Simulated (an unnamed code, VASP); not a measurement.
# K in VASP and in the unnamed code

INCAR

```
PREC = Accurate
ENCUT = 520
EDIFF = 1E-6
ISMEAR = 0
SIGMA = 0.1
LREAL = F
LASPH = T
NELM = 80
ALGO = Normal
ISIF = 2
LWAVE = F
LCHARG = F
NBANDS = 10
```

The input KPOINTS:

```
Automatic mesh
0
Gamma
  9 9 9
```

File POSCAR:

```
K
1.0
   -2.5241928768      2.5241928768      2.5241928768
    2.5241928768     -2.5241928768      2.5241928768
    2.5241928768      2.5241928768     -2.5241928768
K
1
Direct
    0.0000000000      0.0000000000      0.0000000000
```

Input for the unnamed code:

```yaml
crystal:
  lattice:
    - [-2.5241928768, 2.5241928768, 2.5241928768]
    - [2.5241928768, -2.5241928768, 2.5241928768]
    - [2.5241928768, 2.5241928768, -2.5241928768]
  atoms:
    - { symbol: K, position: [0.0, 0.0, 0.0] }
hamiltonian:
  xc: lda
  pseudopotentials:
    kind: paw
    paw:
      K: "pseudopotentials/K.paw"
basis:
  ecutwfc: 420
  fft_grid_basis: typed
kpoints:
  mp_grid: { grid: [9, 9, 9], shift: [0, 0, 0] }
magnetization:
  spin_polarized: false
scf:
  occupations: { method: gaussian, width: 0.1 }
  lower_state_search: "off"
output:
  stress: true
```

Alike in both runs: task single point; functional LDA; k mesh 9 × 9 × 9; occupations gaussian, width 0.1 eV; no spin polarisation.

|  | VASP | unnamed code |
| --- | --- | --- |
| version | VASP 6.6.1 | unnamed code |
| potentials or method | VASP PAW LDA potentials, release 64 (K_sv), cutoff 520 eV | plane waves (420 eV) with PAW, scalar-relativistic |
| valence electrons in the cell | 9 | 9 |

```csv
,VASP,unnamed code,unnamed code less VASP
pressure (GPa),0.0,0.0,+0.02
```

LDA's correlation is that of Perdew and Zunger in VASP and of Perdew and Wang (1992) in the unnamed code.

Run times:

|  | VASP | unnamed code |
| --- | --- | --- |
| wall time | not given | 0.46 s |
| run on | 1 core | 2 threads |
| processor | Intel Xeon 8259CL | Arm Neoverse V2 |
| launch command | `mpirun -np 1 vasp_std > vasp.out` | `dft run input.yaml --threads 2 --pin off --max-ram 5120MiB --backend cpu --events-out ev --progress --plain --runs-dir out` |

Each time is that of a single run on a host shared with other jobs, which can slow it. A run may also have computed things that aren't shown. The unnamed code was a development build.
